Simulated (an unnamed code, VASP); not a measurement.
Na2TiAlP3O12 in VASP and in the unnamed code

```xyz
38
Lattice="7.4738 -4.2790 0.0000 7.4738 4.2790 0.0000 -4.9612 0.0000 7.3247" Properties=species:S:1:pos:R:3 pbc="T T T"
Na    3.7608    0.9771    5.4863
Na    6.2414   -0.9771    1.8240
Na    8.7320   -2.1426    3.6383
Na    6.2514    2.1426    7.3006
Ti    1.2220    2.1764    6.8997
Ti    3.7026   -2.1764    3.2373
Al    8.7588   -2.1636    0.4169
Al    6.2782    2.1636    4.0793
P     5.9066   -0.8963    5.5029
P     3.7926    3.9600    5.5254
P     1.5535   -0.9558    5.5247
P     6.2732   -3.9600    1.8631
P     8.3872    0.8963    1.8405
P     4.0341    0.9558    1.8624
O     4.9920   -1.1142    6.7171
O    -3.4735    0.5613    6.7455
O     2.2254   -1.5405    6.7774
O    -0.9929   -0.5613    3.0832
O     7.4725    1.1142    3.0548
O     4.7060    1.5405    3.1150
O     4.9776    1.1305    0.6217
O    13.4735   -0.5506    0.5974
O     7.7679    1.5351    0.5610
O    10.9929    0.5506    4.2597
O     2.4970   -1.1305    4.2841
O     5.2874   -1.5351    4.2233
O     2.6512    1.5611    1.6464
O     7.4840   -3.0271    1.6554
O     8.5151   -0.6338    1.6493
O     5.0034    3.0271    5.3178
O     0.1706   -1.5611    5.3088
O     6.0345    0.6338    5.3116
O     7.3065   -1.5380    5.6535
O     2.5328    3.0434    5.6432
O     1.4690    0.6003    5.6470
O     5.0133   -3.0434    1.9809
O     9.7871    1.5380    1.9911
O     3.9496   -0.6003    1.9847
```

Alike in both runs: task electric field gradients; functional r2SCAN; k mesh 3 × 3 × 3; occupations fermi-dirac, width 0.02 eV; no spin polarisation.

```csv
,VASP,unnamed code
version,VASP 6.6.1,unnamed code
potentials or method,"VASP PAW PBE potentials, release 64 (Na_pv, Ti_sv, Al, P, O)","plane-wave PAW, scalar-relativistic"
plane-wave cutoff (eV),520,500
valence electrons in the cell,232,240
```

```tsv
	VASP	unnamed code	unnamed code less VASP
gap on the k mesh at the Fermi level (eV)	2.96	2.94	-0.023
pressure (GPa)	-6.1	-5.4	+0.76
traceless stress, the component that is largest in VASP (GPa)	-0.19	-0.13	+0.058
rms of the force components (eV/Å)	0.244	0.185	-0.0586
size of Vzz on the site where it differs most (V/Å²)	106.1	110.0	+3.86
```

VASP's potentials were made for PBE, not for r2SCAN. Atom by atom the forces differ by 0.068 eV/Å (rms over components). VASP's potentials hold 232 valence electrons a cell and the unnamed code's 240, so a difference there can come from the potentials and not from the codes.

Cost of the runs:

|  | VASP | unnamed code |
| --- | --- | --- |
| wall time | not given | 5.9 min |
| run on | 1 MPI rank | 1 thread |
| processor | AMD EPYC 7R13 (Zen 3) | Arm Neoverse V1 |
| GPUs | 1 NVIDIA H100 GPU | none |
| launch command | `mpirun -np 1 vasp_std > vasp.out` | `dft run input.yaml --threads 1 --pin off --max-ram 2560MiB --backend cpu --events-out ev --progress --plain --runs-dir out` |

Each time is that of a single run on a shared host, so it is rough. A time includes anything else that the run computed. The unnamed code was a development build. These times show the scale of the cost.
